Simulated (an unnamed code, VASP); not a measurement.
**Ta2N: VASP beside the unnamed code**

The input INCAR:

```
PREC = Accurate
ENCUT = 520
EDIFF = 1E-6
ISMEAR = 0
SIGMA = 0.15
LREAL = F
LASPH = T
NELM = 80
ALGO = Normal
ISIF = 2
LWAVE = F
LCHARG = T
GGA = PE
LELF = T
LVHAR = T
NBANDS = 20
```

The input KPOINTS:

```
Automatic mesh
0
Gamma
  18 18 10
```

Contents of POSCAR:

```
Ta2N
1.0
    3.1011400556      0.0000000000      0.0000000000
   -1.5505700278      2.6856660688      0.0000000000
    0.0000000000      0.0000000000      4.8818900623
Ta N
2 1
Direct
    0.6666666667      0.3333333333      0.7445482640
    0.3333333333      0.6666666667      0.2547381996
    0.0000000000      0.0000000000      0.0092177414
```

Input for the unnamed code:

```yaml
crystal:
  lattice:
    - [3.1011400595, 0.0, 0.0]
    - [-1.5505700297, 2.6856660722, 0.0]
    - [0.0, 0.0, 4.8818900388]
  atoms:
    - { symbol: Ta, position: [0.6666666667, 0.3333333333, 0.7445482644] }
    - { symbol: Ta, position: [0.3333333333, 0.6666666667, 0.2547381992] }
    - { symbol: "N", position: [0.0, 0.0, 0.0092177414] }
basis:
  ecutwfc: 420
kpoints:
  mp_grid: { grid: [18, 18, 10] }
hamiltonian:
  xc: pbe
scf:
  occupations: { method: gaussian, width: 0.15 }
output:
  forces: true
  stress: true
  eigenvalues: true
```

Change from the starting cell: mode 9 (548.2 1/cm) frozen in, largest displacement +0.045 Å.

Alike in both runs: task single point; functional PBE; k mesh 18 × 18 × 10; occupations gaussian, width 0.15 eV; no spin polarisation.

```csv
,VASP,unnamed code
version,VASP 6.6.1,unnamed code
potentials or method,"VASP PAW PBE potentials, release 64 (Ta_pv, N)","scalar-relativistic, plane waves, PAW"
plane-wave cutoff (eV),520,420
valence electrons in the cell,27,31
```

|  | VASP | unnamed code | unnamed code less VASP |
| --- | --- | --- | --- |
| gap on the k mesh at the Fermi level (eV) | none | none | - |
| pressure (GPa) | 0.6 | 0.2 | -0.43 |
| traceless stress, the component that is largest in VASP (GPa) | -0.17 | -0.11 | +0.055 |
| rms of the force components (eV/Å) | 0.286 | 0.283 | -0.0027 |

Atom by atom the forces differ by 0.022 eV/Å (rms over components). A gap of «none» marks a metal or a gap that the smearing closes. VASP's potentials hold 27 valence electrons a cell and the unnamed code's 31, so a difference there can come from the potentials and not from the codes.

Neither program's run includes spin-orbit coupling.

Run times:

- unnamed code: 9.2 s of wall time on 2 threads of an Intel Xeon Platinum 8375C (Ice Lake), started by `dft run input.yaml --threads 2 --pin off --max-ram 5120MiB --backend cpu --events-out ev --progress --plain --runs-dir out`.

Each run was timed once on a host shared with other jobs, which can slow it. A time includes anything else that the run computed. The unnamed code was a development build.
